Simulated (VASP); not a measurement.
Set up this calculation in VASP 6.6.1, as the native input.

```
Task                   : single point
Functional             : r2SCAN
Potentials or basis    : VASP PAW PBE potentials, release 64 (Ti_sv, Al)
Cutoff                 : 520 eV
k mesh                 : 24 × 24 × 14
Occupations            : gaussian, width 0.15 eV
Spin                   : no spin polarisation
Dipole correction      : no
Further INCAR settings : ALGO = Normal; EDIFF = 1e-06; NBANDS = 14
```

Crystal: TiAl.

```
Ti Al
1.0
     2.69945    0.00000    0.00000
    -1.34973    2.33780    0.00000
     0.00000    0.00000    5.23276
Ti Al
1 1
Cartesian
  0.0000 0.0000 0.0000
  0.0000 1.5585 2.6164
```

This cell differs from its parent crystal: ratio of the length along z to the lengths across it x 1.2, volume and fractional coordinates fixed.

One way to write it, as run:

POSCAR

```
TiAl
1.0
    2.6994531804      0.0000000000      0.0000000000
   -1.3497265902      2.3377950306      0.0000000000
    0.0000000000      0.0000000000      5.2327635980
Ti Al
1 1
Direct
    0.0000000000      0.0000000000      0.0000000000
    0.3333333333      0.6666666667      0.5000000000
```

INCAR.step1

```
PREC = Accurate ; ENCUT = 520
ISMEAR = 0 ; SIGMA = 0.15
LREAL = F ; LASPH = T
NELM = 60 ; NBANDS = 14
GGA = PE ; ALGO = Normal
EDIFF = 1E-4 ; LWAVE = T
LCHARG = F
```

INCAR.step2

```
PREC = Accurate ; ENCUT = 520
EDIFF = 1E-6 ; ISMEAR = 0
SIGMA = 0.15 ; LREAL = F
LASPH = T ; NELM = 60
ALGO = Normal ; ISIF = 2
LWAVE = F ; LCHARG = T
METAGGA = R2SCAN ; LMIXTAU = T
LELF = T ; LVHAR = T
NBANDS = 14 ; ISTART = 1
```

KPOINTS

```
regular mesh
0
Gamma
  24 24 14
```

Potentials or basis: VASP PAW PBE potentials, release 64 (Ti_sv, Al).

Run with:

```sh
$ cat potpaw_PBE.64/Ti_sv/POTCAR potpaw_PBE.64/Al/POTCAR > POTCAR
$ cp INCAR.step1 INCAR
$ mpirun -np 1 vasp_std > vasp.out
$ cp INCAR.step2 INCAR
$ mpirun -np 1 vasp_std > vasp.out
```

It gave:

The pressure is 1.5 GPa and the band gap on the k mesh is zero (an odd number of electrons rules out a gap without spin polarisation).

Caveat: the stress differs along the axes, from -21 to 13 GPa; the PAW data sets were made with another functional, which shifts forces and pressure a little.

Wall time 22 min on 1 thread of Intel Xeon 8259CL, with other jobs on the host, peak memory 0.35 GiB.
